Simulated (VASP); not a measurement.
Runs of VASP 6.6.1 on BeS. The structure is cubic, space group F-43m (No. 216). The conventional cell has a = 4.869 Å, b = 4.869 Å, c = 4.869 Å, α = 90.00°, β = 90.00°, γ = 90.00°. Within 2.8 Å of Be (site symmetry -43m) lie 4 S at 2.11 Å. Within 2.8 Å of S (site symmetry -43m) lie 4 Be at 2.11 Å. 

```csv
level,potentials or basis,k mesh,cutoff (eV),smearing,grid for exact exchange (PRECFOCK),share of exact exchange,screening parameter,gap on the mesh (eV),pressure (GPa)
LDA,"VASP PAW LDA potentials, release 64 (Be, S)",4 × 4 × 4,600,gaussian 0.01 eV,-,-,-,(c),-3.6
r2SCAN,"VASP PAW PBE potentials, release 64 (Be, S)",6 × 6 × 6,660,gaussian 0.2 eV,-,-,-,3.60,0.3
PBE-based global hybrid with 10 % exact exchange,"VASP PAW PBE potentials, release 64 (Be, S)",4 × 4 × 4,520,gaussian 0.01 eV,Normal,0.1,-,3.81,0.3
PBE-based global hybrid with 35 % exact exchange,"VASP PAW PBE potentials, release 64 (Be, S)",4 × 4 × 4,520,gaussian 0.01 eV,Normal,0.35,-,5.55,(a)
HSE06,"VASP PAW PBE potentials, release 64 (Be, S)",4 × 4 × 4,520,methfessel-paxton 0.05 eV,Normal,0.25,0.2079 1/Å,(b),-0.6
```

Alike in all rows: task single point; no spin polarisation; cell as given.

Estimate the missing entries.

(a) -1.3; (b) 4.08; (c) 2.91.

Caveats: some runs use coarse meshes; the PAW data sets were made with another functional, which shifts forces and pressure a little (at least some runs).

A k mesh can miss the band edges.

Timing: 5 timed runs behind this (inputs of 2 atoms) needed 2.5 to 49 s of wall time each (median 47 s), on one MPI rank of Intel Xeon Platinum 8488C (Sapphire Rapids). Among them: LDA single point, 2.5 s; r2SCAN single point, 25 s; HSE06 single point, 47 s. Launch command: `mpirun -np 1 vasp_std > vasp.out`. The times give a sense of scale, and aren't a controlled comparison. The hosts were shared, so the times are rough.
